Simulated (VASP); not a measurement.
# ZnGeP2: relaxation of cell and atoms with LDA

ZnGeP2:

```
Zn Ge P
1.0
    -2.73000    2.73000    5.38000
     2.73000   -2.73000    5.38000
     2.73000    2.73000   -5.38000
Zn Ge P
2 2 4
Direct
  0.00000 0.00000 0.00000
  0.75000 0.25000 0.50000
  0.50000 0.50000 0.00000
  0.25000 0.75000 0.50000
  0.37500 0.38900 0.51400
  0.61100 0.12500 0.98600
  0.87500 0.86100 0.48600
  0.13900 0.62500 0.01400
```

```yaml
Program: VASP 6.6.1
Task: relaxation of cell and atoms
Functional: LDA
Potentials_or_basis: VASP PAW LDA potentials, release 64 (Zn, Ge_d, P)
Cutoff: 500 eV
k_mesh: 6 × 6 × 6
Occupations: fermi-dirac, width 0.02 eV
Spin: no spin polarisation
Dipole_correction: no
Further_INCAR_settings: ALGO = Normal; EDIFF = 1e-07; IBRION = 2; EDIFFG = -0.01; NSW = 80; ISIF = 3
```

```
Relaxed volume                        : 19.21 Å³/atom
Relaxed cell                          : a = 6.534 Å, b = 6.534 Å, c = 6.534 Å, α = 131.40°, β = 131.40°, γ = 71.18°
Space group after relaxing (to 0.1 Å) : I-42d (No. 122)
Energy gained by relaxing             : 21.5 meV/atom
Ionic steps                           : 12
Pressure after relaxing               : 0.0 GPa
Largest force after relaxing          : 0.004 eV/Å
Band gap on the k mesh                : 1.08 eV (least direct gap 1.18 eV)
```

Forces in eV/Å, atoms in the order of the input:
```
Zn   0.000  0.000  0.000
Zn   0.000  0.000  0.000
Ge   0.000  0.000  0.000
Ge   0.000  0.000  0.000
P   -0.004  0.000  0.000
P    0.000  0.004  0.000
P    0.004  0.000  0.000
P    0.000 -0.004  0.000
```

Step by step:
```
step  energy change (eV)  largest force (eV/Å)  pressure (GPa)  volume (Å³)
   1              0.0000                0.7331           -2.90       160.39
   2             -0.1333                0.4627            1.24       152.12
   3             -0.1333                0.4582            1.30       152.00
   4             -0.1710                0.0453            0.26       153.29
   5             -0.1715                0.0078            0.12       153.46
   6             -0.1721                0.0047           -0.05       153.77
   7             -0.1721                0.0077           -0.08       153.85
   8             -0.1721                0.0137           -0.18       154.00
   9             -0.1721                0.0089           -0.10       153.88
  10             -0.1723                0.0119            0.02       153.68
  11             -0.1723                0.0118            0.00       153.68
  12             -0.1723                0.0043            0.00       153.69
```

Final structure:
```
Zn Ge P
1.0
    -2.68905    2.68905    5.31351
     2.68905   -2.68905    5.31351
     2.68905    2.68905   -5.31351
Zn Ge P
2 2 4
Direct
  0.00000 0.00000 0.00000
  0.75000 0.25000 0.50000
  0.50000 0.50000 0.00000
  0.25000 0.75000 0.50000
  0.37500 0.37587 0.50087
  0.62413 0.12500 0.99913
  0.87500 0.87413 0.49913
  0.12587 0.62500 0.00087
```

Levels at points of the mesh, in eV from the valence-band top:
```csv
k point,band 32,band 33,band 34,band 35,band 36,band 37,band 38,band 39,band 40,band 41
"(0.00, 0.00, 0.00)",-2.76,-2.76,-0.07,-0.07,0.00,1.18,1.45,1.48,3.08,3.08
"(0.50, 0.00, 0.00)",-2.84,-2.64,-2.03,-1.76,-1.06,2.41,2.48,2.71,3.88,3.96
"(0.50, 0.50, 0.00)",-1.94,-1.27,-1.27,-0.81,-0.81,1.18,1.18,2.96,2.96,3.98
"(0.50, 0.50, 0.50)",-2.65,-2.03,-2.03,-1.48,-1.48,1.08,1.08,1.26,1.26,2.23
```

Wall time 43 min on 1 thread of Oxide Virtual Turin-like Processor, on a shared host, peak memory 0.34 GiB.

A k mesh can miss the band edges. LDA usually gives volumes a few per cent too small.
